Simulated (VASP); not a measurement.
Set up this calculation in VASP 6.6.1, as the native input.

```yaml
Task: single point
Functional: PBEsol
Potentials_or_basis: VASP PAW PBE potentials, release 64 (Si)
Cutoff: 500 eV
k_mesh: 12 × 12 × 12
Occupations: gaussian, width 0.02 eV
Spin: no spin polarisation
Dipole_correction: no
Further_INCAR_settings: ALGO = Normal; EDIFF = 1e-06; NBANDS = 11
```

The structure of Si lies in POSCAR:

```
Si
1.0
    0.0000000000      2.7168357338      2.7168357338
    2.7168357338      0.0000000000      2.7168357338
    2.7168357338      2.7168357338      0.0000000000
Si
2
Direct
    0.5000000000      0.5000000000      0.5000000000
    0.7500000000      0.7500000000      0.7500000000
```

One way to write it, as run:

INCAR

```
PREC     = Accurate       # precision mode
ENCUT    = 500            # plane-wave cutoff, eV
EDIFF    = 1E-6           # SCF threshold, eV
ISMEAR   = 0              # smearing method
SIGMA    = 0.02           # smearing width, eV
LREAL    = False          # projectors in reciprocal space
LASPH    = True           # aspherical terms in the spheres
NELM     = 120            # most SCF steps
ALGO     = Normal         # electronic algorithm
ISIF     = 2              # what is computed and relaxed
LWAVE    = False          # write WAVECAR
LCHARG   = False          # write CHGCAR
GGA      = PS             # functional
NBANDS   = 11             # bands
GGA_COMPAT= False
```

KPOINTS

```
regular mesh
0
Gamma
  12 12 12
```

Potentials or basis: VASP PAW PBE potentials, release 64 (Si).

Launch:

```console
$ cat potpaw_PBE.64/Si/POTCAR > POTCAR
$ mpirun -np 1 vasp_std > vasp.out
```

Results of the run:

```yaml
Pressure: 0.1 GPa
Band_gap_on_the_k_mesh: 0.46 eV (least direct gap 2.52 eV)
```

Caveat: the PAW data sets were made with another functional, which shifts forces and pressure a little.

Run time: 26 s on 1 thread of AMD EPYC 7R43 64-Core Processor (Zen 3) (shared host), peak memory 0.12 GiB.
